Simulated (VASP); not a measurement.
Wanted: the native input for a VASP 6.6.1 run.

| Property | Result |
| --- | --- |
| Task | single point |
| Functional | PBE |
| Potentials or basis | VASP PAW PBE potentials, release 64 (Ra_sv, S) |
| Cutoff | 520 eV |
| k mesh | 10 × 10 × 10 |
| Occupations | gaussian, width 0.05 eV |
| Spin | no spin polarisation |
| Dipole correction | no |
| Further INCAR settings | ALGO = Normal; EDIFF = 1e-06; NBANDS = 15 |

The structure of RaS lies in POSCAR:

```
RaS
1.0
    0.0000000000      3.4364216695      3.4364216695
    3.4364216695      0.0000000000      3.4364216695
    3.4364216695      3.4364216695      0.0000000000
Ra S
1 1
Direct
    0.5000000000      0.5000000000      0.5000000000
    0.0000000000      0.0000000000      0.0000000000
```

One way to write it, as run:

INCAR

```
SYSTEM = RaS
  PREC = Accurate
  ENCUT = 520
  EDIFF = 1E-6
  ISMEAR = 0
  SIGMA = 0.05
  LREAL = .FALSE.
  LASPH = .TRUE.
  NELM = 100
  ALGO = Normal
  ISIF = 2
  LWAVE = .FALSE.
  LCHARG = .FALSE.
  GGA = PE
  NBANDS = 15
```

KPOINTS

```
Automatic mesh
0
G
  10 10 10
  0 0 0
```

Potentials or basis: VASP PAW PBE potentials, release 64 (Ra_sv, S).

Launch:

```bash
$ cat potpaw_PBE.64/Ra_sv/POTCAR potpaw_PBE.64/S/POTCAR > POTCAR
$ mpirun -np 1 vasp_std > vasp.out
```

Results of the run:

```
Pressure               : -3.3 GPa
Band gap on the k mesh : 2.42 eV
```

Caveat: the cell stands under tension; spin-orbit coupling is left out, which moves the levels of the heavy elements.

Run time: 34 s on 1 thread of AMD EPYC 9R45 96-Core Processor (Zen 5), with other jobs on the host, peak memory 0.22 GiB.
